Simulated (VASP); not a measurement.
Here is a VASP 6.6.1 calculation.

Contents of INCAR:

```
  PREC = Accurate
  ENCUT = 520
  EDIFF = 1E-6
  ISMEAR = -1
  SIGMA = 0.01
  LREAL = F
  LASPH = T
  NELM = 200
  ALGO = Normal
  ISIF = 2
  LWAVE = F
  LCHARG = F
  ISPIN = 2
  MAGMOM = 0.01 0.03 0.02 0.04 0 0.02 0.01 0.02 0 0 0.01 0 0.01 0 0.01 0.01 0 0 0 0.01 0 0 0
  LORBIT = 11
  NUPDOWN = 1.0
  LMAXMIX = 6
  GGA = PE
  NBANDS = 106
  GGA_COMPAT = F
```

KPOINTS

```
regular mesh
0
Gamma
  1 1 1
```

File POSCAR:

```
LaHf7O15
1.0
    0.0000000000      5.0697034800      5.1017273300
    5.2943205200      0.0000000000      5.1017273300
    5.2943205200      5.0697034800      0.0000000000
Hf La O
7 1 15
Direct
    0.2448523625      0.0155159234      0.0212744446
    0.2728135946      0.4768023203      0.9899281072
    0.7800602225      0.9800783383      0.4863262684
    0.2282627638      0.0228686505      0.5048217281
    0.7167474576      0.5354100152     -0.0122125643
    0.2510425852      0.4997317609      0.4692847504
    0.7604999394      1.0154144547      0.9515244491
    0.7436184701      0.5230199804      0.4754970116
    0.0121006091      0.3343602826      0.0801897984
    0.5236754643      0.8493244134      0.5584022197
    0.3801479169      0.4201414236      0.7021455588
    0.8932303751      0.9411183454      0.1854265960
    0.1498119379      0.3729259169      0.3413132354
    0.6100079268      0.8930643670      0.8555152600
    0.3498616743      0.6618137184      0.1003218540
    0.8635853362      0.1314641190      0.6023915260
    0.1475573923      0.8542099837      0.3965984959
    0.6341997379      0.3601891567      0.9067245057
    0.4133848673      0.0801767908      0.1449225389
    0.9077194067      0.5990582988      0.6524598092
    0.1741177573      0.1564567503      0.7334181604
    0.0772101604      0.7793844236      0.8485583818
    0.5888314797      0.3053419453      0.3407260415
```

Potentials or basis: VASP PAW PBE potentials, release 64 (Hf_pv, La, O).

The run is started by

```bash
$ cat potpaw_PBE.64/Hf_pv/POTCAR potpaw_PBE.64/La/POTCAR potpaw_PBE.64/O/POTCAR > POTCAR
$ mpirun -np 1 vasp_gam > vasp.out
```

Task: What does it give for the pressure?

Result: 1.4 GPa.

Task: What does it give for the largest force?

Result: 0.138 eV/Å.

Stress tensor (GPa, compression positive):
```
 2.05 -0.34 -0.22
-0.34  0.72 -0.38
-0.22 -0.38  1.36
```

Caveat: the k points lie up to 1.06 Å⁻¹ apart, too coarse for converged energies, forces and pressures; the total moment is fixed, so each spin has its own Fermi level and the state may be an excited one.

The PBE single point behind this (23 atoms in its input) took 3 min on one MPI rank of Intel Xeon 8481C. The host was shared, so the time is rough.
